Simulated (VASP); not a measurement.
# Be3ReW (Pm-3m) in VASP: single point with PBE

Aim: the single point of Be3ReW with PBE.

All numbers are computed with VASP 6.6.1; they aren't measurements. Logs are shortened: lines on timing, memory, paths and dates and some standing lists are left out, and cuts for length are marked.

**1. The cell of the first run**

It takes space group Pm-3m (No. 221, cubic). The conventional cell has a = 4.122 Å, b = 4.122 Å, c = 4.122 Å, α = 90.00°, β = 90.00°, γ = 90.00°. Within 2.7 Å of Be (site symmetry 4/mmm) lie 2 W at 2.06 Å. Within 3.8 Å of Re (site symmetry m-3m) lie 12 Be at 2.91 Å and 8 W at 3.57 Å. W (site symmetry m-3m) has 6 Be at 2.06 Å within 2.7 Å.

**2. Single point, PBE, collinear spin**

File INCAR:

```
ALGO = Normal
EDIFF = 1E-6
ENCUT = 600
GGA = PE
GGA_COMPAT = False
ISIF = 2
ISMEAR = 0
ISPIN = 2
LASPH = True
LCHARG = True
LELF = True
LMAXMIX = 4
LORBIT = 11
LREAL = False
LVHAR = True
LWAVE = False
MAGMOM = 0 0 0 1.91 0
NBANDS = 26
NELM = 200
PREC = Accurate
SIGMA = 0.1
```

File KPOINTS:

```
k-points
0
Gamma
  10 10 10
```

File POSCAR:

```
Be3ReW
1.0
    4.1222867147      0.0000000000      0.0000000000
    0.0000000000      4.1222867147      0.0000000000
    0.0000000000      0.0000000000      4.1222867147
Be Re W
3 1 1
Direct
    0.0000000000      0.5000000000      0.5000000000
    0.5000000000      0.0000000000      0.5000000000
    0.5000000000      0.5000000000      0.0000000000
    0.0000000000      0.0000000000      0.0000000000
    0.5000000000      0.5000000000      0.5000000000
```

Potentials or basis: VASP PAW PBE potentials, release 64 (Be, Re, W_sv).

Launch:

```
> cat potpaw_PBE.64/Be/POTCAR potpaw_PBE.64/Re/POTCAR potpaw_PBE.64/W_sv/POTCAR > POTCAR
> mpirun -np 1 vasp_std > vasp.out
```

OUTCAR:

```text
EDIFF = 1E-6
   ENCUT = 600
   GGA = PE
   ISIF = 2
   ISMEAR = 0
   ISPIN = 2
   LASPH = True
   LORBIT = 11
   LREAL = False
   NELM = 200
   PREC = Accurate

 ion  position               nearest neighbor table
   1  0.000  0.500  0.500-   5 2.06   5 2.06
   2  0.500  0.000  0.500-   5 2.06   5 2.06
   3  0.500  0.500  0.000-   5 2.06   5 2.06
   4  0.000  0.000  0.000-
   5  0.500  0.500  0.500-   1 2.06   2 2.06   3 2.06   3 2.06   2 2.06   1 2.06

  LATTYP: Found a simple cubic cell.
 ALAT       =     4.1222867147

  Lattice vectors:

 A1 = (   4.1222867147,   0.0000000000,   0.0000000000)
 A2 = (   0.0000000000,   4.1222867147,   0.0000000000)
 A3 = (   0.0000000000,   0.0000000000,   4.1222867147)

Analysis of symmetry for initial positions (statically):
=====================================================================
 Subroutine PRICEL returns:
 Original cell was already a primitive cell.

 Routine SETGRP: Setting up the symmetry group for a
 simple cubic supercell.

 Subroutine GETGRP returns: Found 48 space group operations
 (whereof 48 operations were pure point group operations)
 out of a pool of 48 trial point group operations.

The static configuration has the point symmetry O_h .

Analysis of symmetry for dynamics (positions and initial velocities):
=====================================================================
 Subroutine PRICEL returns:
 Original cell was already a primitive cell.

 Routine SETGRP: Setting up the symmetry group for a
 simple cubic supercell.

 Subroutine GETGRP returns: Found 48 space group operations
 (whereof 48 operations were pure point group operations)
 out of a pool of 48 trial point group operations.

The dynamic configuration has the point symmetry O_h .

Analysis of structural, dynamic, and magnetic symmetry:
=====================================================================
 Subroutine PRICEL returns:
 Original cell was already a primitive cell.

 Routine SETGRP: Setting up the symmetry group for a
 simple cubic supercell.

 Subroutine GETGRP returns: Found 48 space group operations
 (whereof 48 operations were pure point group operations)
 out of a pool of 48 trial point group operations.

The overall configuration has the point symmetry O_h .

 Subroutine INISYM returns: Found 48 space group operations
 (whereof 48 operations are pure point group operations),
 and found     1 'primitive' translations

----------------------------------------------------------------------------------------

                                     Primitive cell

  volume of cell :      70.0510

  direct lattice vectors                    reciprocal lattice vectors
     4.122286715  0.000000000  0.000000000     0.242583806  0.000000000  0.000000000
     0.000000000  4.122286715  0.000000000     0.000000000  0.242583806  0.000000000
     0.000000000  0.000000000  4.122286715     0.000000000  0.000000000  0.242583806

  length of vectors
     4.122286715  4.122286715  4.122286715     0.242583806  0.242583806  0.242583806

  position of ions in fractional coordinates (direct lattice)
     0.000000000  0.500000000  0.500000000
     0.500000000  0.000000000  0.500000000
     0.500000000  0.500000000  0.000000000
     0.000000000  0.000000000  0.000000000
     0.500000000  0.500000000  0.500000000

  ion indices of the primitive-cell ions
   primitive index   ion index
                 1           1
                 2           2
                 3           3
                 4           4
                 5           5

----------------------------------------------------------------------------------------

 KPOINTS: k-points

Automatic generation of k-mesh.
 Grid dimensions read from file:
 generate k-points for:   10   10   10

 Generating k-lattice:

  Cartesian coordinates                     Fractional coordinates (reciprocal lattice)
     0.024258381  0.000000000  0.000000000     0.100000000  0.000000000  0.000000000
     0.000000000  0.024258381  0.000000000     0.000000000  0.100000000  0.000000000
     0.000000000  0.000000000  0.024258381     0.000000000  0.000000000  0.100000000

  Length of vectors
     0.024258381  0.024258381  0.024258381

  Shift w.r.t. Gamma in fractional coordinates (k-lattice)
     0.000000000  0.000000000  0.000000000

 Subroutine IBZKPT returns following result:
 ===========================================

 Found     56 irreducible k-points:

 Following reciprocal coordinates:
            Coordinates               Weight
  0.000000  0.000000  0.000000      1.000000
  0.100000  0.000000  0.000000      6.000000
  0.200000  0.000000  0.000000      6.000000
  0.300000  0.000000  0.000000      6.000000
  0.400000  0.000000  0.000000      6.000000
  0.500000  0.000000  0.000000      3.000000
[... 16 lines left out ...]
  0.200000  0.100000  0.100000     24.000000
  0.300000  0.100000  0.100000     24.000000
 [... further k-points ...]
   k-points           NKPTS =     56   k-points in BZ     NKDIM =     56   number of bands    NBANDS=     26
   number of dos      NEDOS =    301   number of ions     NIONS =      5
   total plane-waves  NPLWV =  46656
   dimension x,y,z NGX =    36 NGY =   36 NGZ =   36
   dimension x,y,z NGXF=    72 NGYF=   72 NGZF=   72
   ions per type =               3   1   1
   NGX,Y,Z   is equivalent  to a cutoff of  14.52, 14.52, 14.52 a.u.
   NGXF,Y,Z  is equivalent  to a cutoff of  29.04, 29.04, 29.04 a.u.
 SYSTEM =  unknown system
   PREC   = accura    normal or accurate (medium, high low for compatibility)
   ISTART =      0    job   : 0-new  1-cont  2-samecut
   ICHARG =      2    charge: 1-file 2-atom 10-const
   ISPIN  =      2    spin polarized calculation?
   LNONCOLLINEAR =      F non collinear calculations
   LSORBIT =      F    spin-orbit coupling
   LASPH  =      T    aspherical Exc in radial PAW
   ENCUT  =  600.0 eV  44.10 Ry    6.64 a.u.   8.23  8.23  8.23*2*pi/ulx,y,z
   NELM   =    200;   NELMIN=  2; NELMDL= -5     # of ELM steps
   EDIFF  = 0.1E-05   stopping-criterion for ELM
   LREAL  =      F    real-space projection
   EDIFFG = 0.1E-04   stopping-criterion for IOM
   NSW    =      0    number of steps for IOM
   IBRION =     -1    ionic relax: 0-MD 1-quasi-New 2-CG
   NFREE  =      0    steps in history (QN), initial steepest desc. (CG)
   ISIF   =      2    stress and relaxation
   ISYM   =      2    0-nonsym 1-usesym 2-fastsym
   POTIM  = 0.5000    time-step for ionic-motion
   TEBEG  =    0.0;   TEEND  =   0.0 temperature during run
   PSTRESS=    0.0 pullay stress
   NELECT =      27.0000    total number of electrons
   NUPDOWN=      -1.0000    fix difference up-down
   EMIN   =  10.00;   EMAX   =-10.00  energy-range for DOS
   EFERMI =   0.00;   METHOD = LEGACY
   ISMEAR =     0;   SIGMA  =   0.10  broadening in eV -4-tet -1-fermi 0-gaus
   EFERMI_NEDOS =   21; number of points for ismear=-14 and -15
   IALGO  =     38    algorithm
   IMIX   =      4    mixing-type and parameters
     AMIX     =   0.40;   BMIX     =  1.00
     AMIX_MAG =   1.60;   BMIX_MAG =  1.00
  volume/ion in A,a.u.               =      14.01        94.55
  Fermi-wavevector in a.u.,A,eV,Ry     =   1.191401  2.251421 19.312598  1.419436
  Thomas-Fermi vector in A             =   2.327463
   LORBIT       =     11    0 simple, 1 ext, 2 COOP (PROOUT), +10 PAW based schemes
   GGA     = PE    functional components
   LHFCALC =     F    Hartree Fock is set to
   AEXX    =    0.0000 exact exchange contribution
   IVDW    =     0    specifies the selected vdW correction
   LEPSILON=     F    determine dielectric tensor
   LRPA    =     F    only Hartree local field effects (RPA)
 spin polarized calculation
 Gauss-broadening in eV      SIGMA  =   0.10
  energy-cutoff  :      600.00
  volume of cell :       70.05
 maximum number of plane-waves:      2360
 NGX is ok and might be reduce to    36
   NGX = 17   NGY = 17   NGZ = 17

 number of electron      26.9999998 magnetization       2.0162225

 Free energy of the ion-electron system (eV)
  ---------------------------------------------------
  ext. energy  EPLUGINS =         0.00000000
  ---------------------------------------------------
  free energy    TOTEN  =       -27.81194540 eV

  energy without entropy =      -27.80315215  energy(sigma->0) =      -27.80754877

 E-fermi :   5.1039     XC(G=0): -11.0018

 val. band max:        5.0921197853   @ k =   0.5000   0.0000   0.0000
 cond. band min:       5.1105452181   @ k =   0.0000   0.0000   0.0000
 fundamental gap:      0.0184254328
 Fermi energy:         5.1038933941

 spin component 1

 k-point     1 :       0.0000    0.0000    0.0000
  band No.  band energies     occupation
      1     -67.3100      1.00000
      2     -31.8253      1.00000
      3     -31.8252      1.00000
      4     -31.8252      1.00000
      5      -2.9656      1.00000
      6       1.3807      1.00000
[... 17 lines left out ...]
     24      12.8461      0.00000
     25      12.8461      0.00000

 k-point     2 :       0.1000    0.0000    0.0000
  band No.  band energies     occupation
      1     -67.3100      1.00000
      2     -31.8251      1.00000
      3     -31.8251      1.00000
      4     -31.8239      1.00000
      5      -2.8684      1.00000
      6       1.3818      1.00000
[... 17 lines left out ...]
     24      12.8283      0.00000
     25      12.8283      0.00000
[... 586 lines left out ...]
     24      12.6232      0.00000
     25      12.6764      0.00000

 k-point    24 :       0.3000    0.1000    0.1000
  band No.  band energies     occupation
      1     -67.3103      1.00000
      2     -31.8229      1.00000
      3     -31.8229      1.00000
      4     -31.8154      1.00000
      5      -1.9393      1.00000
      6       0.9885      1.00000
[... 17 lines left out ...]
     24      12.6344      0.00000
     25      12.7118      0.00000

 [... further k-points ...]

 spin component 2

 k-point     1 :       0.0000    0.0000    0.0000
  band No.  band energies     occupation
      1     -67.2884      1.00000
      2     -31.7944      1.00000
      3     -31.7944      1.00000
      4     -31.7944      1.00000
      5      -2.8005      1.00000
      6       1.8646      1.00000
[... 17 lines left out ...]
     24      12.9202      0.00000
     25      12.9202      0.00000

 k-point     2 :       0.1000    0.0000    0.0000
  band No.  band energies     occupation
      1     -67.2885      1.00000
      2     -31.7943      1.00000
      3     -31.7943      1.00000
      4     -31.7931      1.00000
      5      -2.7047      1.00000
      6       1.8406      1.00000
[... 17 lines left out ...]
     24      12.9077      0.00000
     25      12.9077      0.00000
[... 586 lines left out ...]
     24      12.7298      0.00000
     25      12.7909      0.00000

 k-point    24 :       0.3000    0.1000    0.1000
  band No.  band energies     occupation
      1     -67.2888      1.00000
      2     -31.7921      1.00000
      3     -31.7921      1.00000
      4     -31.7846      1.00000
      5      -1.7902      1.00000
      6       1.2628      1.00000
[... 17 lines left out ...]
     24      12.7685      0.00000
     25      12.8488      0.00000

 [... further k-points ...]

 [bands above 25 left out]

------------------------ aborting loop because EDIFF is reached ----------------------------------------

  FORCE on cell =-STRESS in cart. coord.  units (eV):
  Direction    XX          YY          ZZ          XY          YZ          ZX
  --------------------------------------------------------------------------------------
  -------------------------------------------------------------------------------------
  Total        0.0626524      0.0626524      0.0626524     -0.0000000      0.0000000      0.0000000
  in kB        1.4329583      1.4329583      1.4329583     -0.0000000      0.0000000      0.0000000
  external PRESSURE =       1.4329583 kB  Pullay stress =       0.0000000 kB

 VOLUME and BASIS-vectors are now :
 -----------------------------------------------------------------------------
  energy-cutoff  :      600.00
  volume of cell :       70.05
      direct lattice vectors                 reciprocal lattice vectors
     4.122286715  0.000000000  0.000000000     0.242583806  0.000000000  0.000000000
     0.000000000  4.122286715  0.000000000     0.000000000  0.242583806  0.000000000
     0.000000000  0.000000000  4.122286715     0.000000000  0.000000000  0.242583806

 POSITION                                       TOTAL-FORCE (eV/Angst)
 -----------------------------------------------------------------------------------
      0.00000      2.06114      2.06114         0.000000      0.000000      0.000000
      2.06114      0.00000      2.06114         0.000000      0.000000      0.000000
      2.06114      2.06114      0.00000         0.000000      0.000000      0.000000
      0.00000      0.00000      0.00000         0.000000      0.000000      0.000000
      2.06114      2.06114      2.06114         0.000000      0.000000      0.000000
 -----------------------------------------------------------------------------------
    total drift:                                0.000000      0.000000      0.000000

  FREE ENERGIE OF THE ION-ELECTRON SYSTEM (eV)
  ---------------------------------------------------
  free  energy   TOTEN  =       -27.8119454012 eV

  energy  without entropy=      -27.8031521476  energy(sigma->0) =      -27.80754877

 total charge

# of ion       s       p       d       tot
------------------------------------------
    1        0.490   0.722   0.000   1.212
    2        0.490   0.722   0.000   1.212
    3        0.490   0.722   0.000   1.212
    4        0.368   0.276   4.456   5.100
    5        2.466   6.197   4.054  12.718
--------------------------------------------------
tot          4.304   8.640   8.511  21.454

 magnetization (x)

# of ion       s       p       d       tot
------------------------------------------
    1       -0.006  -0.012   0.000  -0.018
    2       -0.006  -0.012   0.000  -0.018
    3       -0.006  -0.012   0.000  -0.018
    4        0.051   0.021   1.799   1.871
    5        0.001  -0.017   0.059   0.044
--------------------------------------------------
tot          0.033  -0.032   1.858   1.860
```

Run time: 6.7 min. Hardware: 1 thread of Intel Xeon 8481C, shared host; peak memory 0.38 GiB.

What came out:

```
Free energy                                           : -27.8119 eV
Pressure                                              : 0.1 GPa
Net moment                                            : 2.02 μB per cell
Site moments                                          : Be -0.02; Re +1.87; W +0.04 μB
Valence electrons inside the program's atomic spheres : Be 1.21; Re 5.10; W 12.72
```

Caveat: spin-orbit coupling is left out, which moves the levels of the heavy elements.
